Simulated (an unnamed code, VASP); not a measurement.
This is a calculation of Zn for the unnamed code.

input

```
crystal:
  lattice:
    - [2.67, 0.0, 0.0]
    - [-1.335, 2.3122878281, 0.0]
    - [0.0, 0.0, 4.966]
  atoms:
    - { symbol: Zn, position: [0.6666666667, 0.3333333333, 0.75] }
    - { symbol: Zn, position: [0.3333333333, 0.6666666667, 0.25] }
hamiltonian:
  xc: hf
  pseudopotentials: { kind: paw }
kpoints:
  mp_grid: { grid: [6, 6, 3] }
scf:
  occupations: { method: fermi_dirac, width: 0.05 }
output:
  forces: true
  stress: true
  eigenvalues: true
relax:
  f_tol: 0.01
  max_steps: 40
  cell: { stress_tol: 0.05 }
```

Question: Translate it to VASP 6.6.1. Potentials there: VASP PAW PBE potentials, release 64 (Zn).

Answer: As run (the cutoff follows the program's own potentials):

File POSCAR:

```
Zn
1.0
    2.6700000000      0.0000000000      0.0000000000
   -1.3350000000      2.3122878281      0.0000000000
    0.0000000000      0.0000000000      4.9660000000
Zn
2
Direct
    0.6666666667      0.3333333333      0.7500000000
    0.3333333333      0.6666666667      0.2500000000
```

File INCAR.step1:

```
PREC = Accurate
ENCUT = 600
EDIFF = 1E-5
ISMEAR = -1
SIGMA = 0.05
LREAL = F
LASPH = T
NELM = 60
ALGO = Normal
LWAVE = T
LCHARG = F
GGA = PE
NBANDS = 19
```

INCAR.step2

```
PREC = Accurate
ENCUT = 600
EDIFF = 1E-6
ISMEAR = -1
SIGMA = 0.05
LREAL = F
LASPH = T
NELM = 60
ALGO = Normal
ISIF = 3
LWAVE = F
LCHARG = F
GGA = PE
LHFCALC = T
AEXX = 1.0
ALDAC = 0.0
AGGAC = 0.0
PRECFOCK = Normal
IBRION = 2
NSW = 60
EDIFFG = -0.01
ISTART = 1
```

KPOINTS

```
Automatic mesh
0
Gamma
  6 6 3
```

Potentials or basis: VASP PAW PBE potentials, release 64 (Zn).

Run with:

```bash
$ cat potpaw_PBE.64/Zn/POTCAR > POTCAR
$ cp INCAR.step1 INCAR
$ mpirun -np 1 vasp_std > vasp.out
$ cp INCAR.step2 INCAR
$ mpirun -np 1 vasp_std > vasp.out
```

Both were run:

|  | VASP | unnamed code | unnamed code less VASP |
| --- | --- | --- | --- |
| gap on the k mesh at the Fermi level, each at its own relaxed structure (eV) | none | none | - |
| relaxed volume (Å³/atom) | 18.08 | 18.30 | +0.226 |
| relaxed length of the cell vector where the two differ most in proportion (Å) | 5.429 | 5.453 | +0.0247 |

VASP's potentials were made for PBE, not for HF. A gap of «none» marks a metal or a gap that the smearing closes.

The k mesh is coarse, so the values compare programs but aren't converged. Noted on VASP's run: the volume moved by over 15 %. Noted on the unnamed code's run: the volume moved by over 15 %; the plane-wave basis is chosen anew once the cell has moved, so the energies of steps on either side of that aren't comparable.

Cost of the runs:

|  | unnamed code | VASP |
| --- | --- | --- |
| wall time | 67 s | not given |
| run on | 2 threads | 1 core |
| processor | AMD EPYC 7R13 (Zen 3) | Intel Xeon 6975P-C (Granite Rapids) |
| GPUs | 1 NVIDIA H100 GPU | none |
| launch command | not recorded | `mpirun -np 1 vasp_std > vasp.out` |

Each run was timed once on a host shared with other jobs, which can slow it. The unnamed code's time covers its whole relaxation, of 8 steps. The unnamed code was a development build.
